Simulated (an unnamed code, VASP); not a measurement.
# Two plane-wave programs on Fe

```xyz
3
Lattice="4.2092 0.0000 0.0000 -2.1046 3.6452 0.0000 0.0000 0.0000 2.3985" Properties=species:S:1:pos:R:3 pbc="T T T"
Fe    0.0000    0.0000    0.0000
Fe    0.0000    2.4302    1.1993
Fe    2.1046    1.2151    1.1993
```

Alike in both runs: functional r2SCAN; k mesh 9 × 9 × 13; occupations fermi-dirac, width 0.05 eV; collinear spin.

The unnamed code relaxed the structure, and its values are those at the end. VASP's run is a single point on that final structure, the one shown.

|  | VASP | unnamed code |
| --- | --- | --- |
| version | VASP 6.6.1 | unnamed code |
| potentials or method | VASP PAW PBE potentials, release 64 (Fe) | plane waves (500 eV) with PAW, scalar-relativistic |
| plane-wave cutoff (eV) | 520 | 500 |
| valence electrons in the cell | 24 | 48 |

```csv
,VASP,unnamed code,unnamed code less VASP
pressure (GPa),-0.3,0.0,+0.32
net moment per atom (μB),2.80,2.81,+0.002
size of the moment on the site where the two differ most (μB),2.87,2.93,+0.060
```

VASP's potentials were made for PBE, not for r2SCAN. Site moments also hang on the region over which each program counts them. VASP's potentials hold 24 valence electrons a cell and the unnamed code's 48, so a difference there can come from the potentials and not from the codes.

Time and hardware:

- unnamed code: 6.2 min of wall time on 1 thread of an Intel Xeon Platinum 8259CL (Skylake/Cascade Lake), started by `dft run input.yaml --threads 1 --pin off --max-ram 3584MiB --backend cpu --events-out ev --progress --plain --runs-dir out`.

Each time is that of a single run on a shared host, so it is rough. The unnamed code's time covers its whole relaxation, of 8 steps. The unnamed code was a development build.
